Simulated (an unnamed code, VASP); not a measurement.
One calculation of Rb3Mg, two programs

File INCAR:

```
SYSTEM = Rb3Mg
PREC     = Accurate       ! precision mode
ENCUT    = 520            ! plane-wave cutoff, eV
EDIFF    = 1E-7           ! SCF threshold, eV
ISMEAR   = -1             ! smearing method
SIGMA    = 0.1            ! smearing width, eV
LREAL    = .False.        ! projectors in reciprocal space
LASPH    = .True.         ! aspherical terms in the spheres
NELM     = 100            ! most SCF steps
ALGO     = Normal         ! electronic algorithm
ISIF     = 2              ! what is computed and relaxed
LWAVE    = .False.        ! write WAVECAR
LCHARG   = .False.        ! write CHGCAR
GGA      = PE             ! functional
NBANDS   = 22             ! bands
```

Contents of KPOINTS:

```
Automatic mesh
0
Gamma
  5 5 5
  0 0 0
```

File POSCAR:

```
Rb3Mg
1.0
   -3.1388038234      3.1388038234      6.0179653338
    3.1388038234     -3.1388038234      6.0179653338
    3.1388038234      3.1388038234     -6.0179653338
Rb Mg
3 1
Direct
    0.5000000000      0.5000000000      0.0000000000
    0.7500000000      0.2500000000      0.5000000000
    0.2500000000      0.7500000000      0.5000000000
    0.0000000000      0.0000000000      0.0000000000
```

Input for the unnamed code:

```yaml
crystal:
  lattice:
    - [-3.1388038234248485, 3.1388038234248485, 6.017965333802311]
    - [3.1388038234248485, -3.1388038234248485, 6.017965333802311]
    - [3.1388038234248485, 3.1388038234248485, -6.017965333802311]
  atoms:
    - { symbol: Rb, position: [0.5, 0.5, 0.0] }
    - { symbol: Rb, position: [0.75, 0.25, 0.5] }
    - { symbol: Rb, position: [0.25, 0.75, 0.5] }
    - { symbol: Mg, position: [0.0, 0.0, 0.0] }
basis:
  ecutwfc: 420.0
kpoints:
  mp_grid:
    grid: [5, 5, 5]
hamiltonian:
  xc: pbe
scf:
  occupations:
    method: fermi_dirac
    width: 0.1
output:
  stress: true
```

Alike in both runs: task single point; functional PBE; k mesh 5 × 5 × 5; occupations fermi-dirac, width 0.1 eV; no spin polarisation.

|  | VASP | unnamed code |
| --- | --- | --- |
| version | VASP 6.6.1 | unnamed code |
| potentials or method | VASP PAW PBE potentials, release 64 (Rb_sv, Mg), cutoff 520 eV | plane waves, PAW |
| valence electrons in the cell | 29 | 37 |

```tsv
	VASP	unnamed code	unnamed code less VASP
pressure (GPa)	0.4	0.5	0.00
traceless stress, the component that is largest in VASP (GPa)	-0.08	-0.08	0.000
```

With one functional, cell and mesh, what is left measures potentials, basis and numerics. VASP's potentials hold 29 valence electrons a cell and the unnamed code's 37, so a difference there can come from the potentials and not from the codes.
